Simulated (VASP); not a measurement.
## AlSi15C15 (a cell with a defect): single point with PBE

The system is AlSi15C15 (a cell with a defect).

```xyz
31
Lattice="6.1879 0.0000 0.0000 -3.0940 5.3589 0.0000 0.0000 0.0000 10.1288" Properties=species:S:1:pos:R:3 pbc="T T T"
Si    1.5593    0.8965    9.5038
Si    0.0265   -0.0117    7.0684
Si   -0.0045    0.0024    1.8850
Si    0.0134    3.5697    9.5026
Si   -1.5342    4.4399    4.4293
Si   -1.5255    2.6864    6.9742
Si   -1.5540    2.6668    1.9005
Si    4.6585    0.8883    9.5131
Si    3.0758    1.8387    4.4304
Si    3.1080   -0.0078    6.9830
Si    3.0817    0.0231    1.9056
Si    3.1119    3.5695    9.5097
Si    1.3979    4.3742    4.3802
Si    1.5594    2.7031    6.9615
Si    1.5360    2.6576    1.8896
Al    0.0000    1.7934    4.4298
C     1.5800    0.9093    7.5810
C    -0.0196    1.7622    2.4802
C     0.0085   -0.0078   -0.0024
C     0.0220    3.5710    7.6045
C    -1.5660    4.4762    2.5444
C    -1.6039    2.7047    5.1134
C    -1.5401    2.6802    0.0033
C     4.6591    0.8834    7.5821
C     3.0781    1.8018    2.5423
C     3.0938    0.0500    5.0952
C     3.0968    0.0015    0.0069
C     3.1219    3.5638    7.5965
C     1.5310    4.4644    2.5339
C     1.5901    2.7231    5.1050
C     1.5583    2.6875   -0.0003
```

```yaml
Program: VASP 6.6.1
Task: single point
Functional: PBE
Potentials_or_basis: VASP PAW PBE potentials, release 64 (Si, Al, C)
Cutoff: 520 eV
k_mesh: 1 × 1 × 1, shifted
Occupations: fermi-dirac, width 0.01 eV
Spin: no spin polarisation
Dipole_correction: no
Charge: 1
Further_INCAR_settings: LREAL = Auto; ALGO = Normal; EDIFF = 1e-06; NBANDS = 82; NELECT = 122.0
```

The largest force is 0.471 eV/Å.

Forces in eV/Å, atoms in the order of the input:
```
Si  -0.132  0.064  0.111
Si   0.163  0.041 -0.109
Si  -0.122  0.062 -0.004
Si  -0.090  0.051  0.001
Si   0.225 -0.053  0.176
Si   0.043 -0.060 -0.081
Si  -0.038  0.022 -0.003
Si  -0.107  0.049 -0.022
Si   0.398 -0.251 -0.016
Si   0.097 -0.064 -0.128
Si  -0.082  0.095 -0.044
Si  -0.130  0.048 -0.083
Si   0.043  0.416 -0.023
Si   0.080 -0.030  0.249
Si  -0.141 -0.029 -0.019
Al  -0.205 -0.177 -0.108
C   -0.186 -0.008 -0.001
C    0.237 -0.006  0.037
C    0.103 -0.058  0.016
C   -0.157  0.077 -0.002
C    0.004 -0.134  0.058
C   -0.132  0.272 -0.056
C    0.049  0.010 -0.007
C   -0.086  0.250 -0.006
C    0.109 -0.094 -0.009
C   -0.264 -0.226 -0.187
C    0.119 -0.058  0.058
C   -0.194  0.020  0.091
C    0.194 -0.005 -0.066
C    0.146 -0.142  0.194
C    0.056 -0.083 -0.015
```

Levels at points of the mesh, in eV from the Fermi level:
| k point | band 57 | band 58 | band 59 | band 60 | band 61 | band 62 | band 63 | band 64 | band 65 | band 66 |
| --- | --- | --- | --- | --- | --- | --- | --- | --- | --- | --- |
| (0.25, 0.25, 0.25) | -1.05 | -0.92 | -0.69 | -0.51 | -0.24 | 1.76 | 2.53 | 3.19 | 4.10 | 4.34 |

Run time: 5.4 min on 1 thread of Intel Xeon 8481C, with other jobs on the host, peak memory 0.47 GiB.

Caveat: the k points lie up to 0.59 Å⁻¹ apart; the cell carries a net charge on a neutralising background, which shifts energy and pressure; the cell is charged against a uniform background, so pressure and absolute levels hang on convention.
